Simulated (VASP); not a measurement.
Set up this calculation in VASP 6.6.1, as the native input.

```yaml
Task: single point
Functional: PBE
Dispersion: D3(BJ)
Potentials_or_basis: VASP PAW PBE potentials, release 64 (Ge_d)
Cutoff: 410 eV
k_mesh: 9 × 9 × 1
Occupations: gaussian, width 0.05 eV
Spin: no spin polarisation
Dipole_correction: yes
Further_INCAR_settings: ALGO = Normal; EDIFF = 1e-06; NBANDS = 21; NELMDL = -8
```

The structure of Ge lies in POSCAR:

```
Ge
1.0
    4.0211341728      0.0000000000      0.0000000000
   -2.0105670864      3.4824043456      0.0000000000
    0.0000000000      0.0000000000     17.4799998896
Ge
2
Direct
    0.3333333333      0.6666666667      0.5195363194
    0.6666666667      0.3333333333      0.4804636806
```

These files were run (other wordings do the same):

INCAR

```
PREC = Accurate
ENCUT = 410
EDIFF = 1E-6
ISMEAR = 0
SIGMA = 0.05
LREAL = False
LASPH = True
NELM = 120
ALGO = Normal
ISIF = 2
LWAVE = False
LCHARG = False
LDIPOL = True
IDIPOL = 3
DIPOL = 0.5 0.5 0.500
GGA = PE
IVDW = 12
NBANDS = 21
GGA_COMPAT = False
NELMDL = -8
```

KPOINTS

```
Automatic mesh
0
Gamma
  9 9 1
```

Potentials or basis: VASP PAW PBE potentials, release 64 (Ge_d).

The run is started by

```bash
$ cat potpaw_PBE.64/Ge_d/POTCAR > POTCAR
$ mpirun -np 1 vasp_std > vasp.out
```

It gave:

| Quantity | Value |
| --- | --- |
| Largest force | 0.010 eV/Å |
| Band gap on the k mesh | zero (filled and empty bands touch) |
| Dispersion energy per atom | -0.155 eV |

Wall time 78 s on 1 thread of Intel Xeon 8481C, with other jobs on the host, peak memory 0.3 GiB.
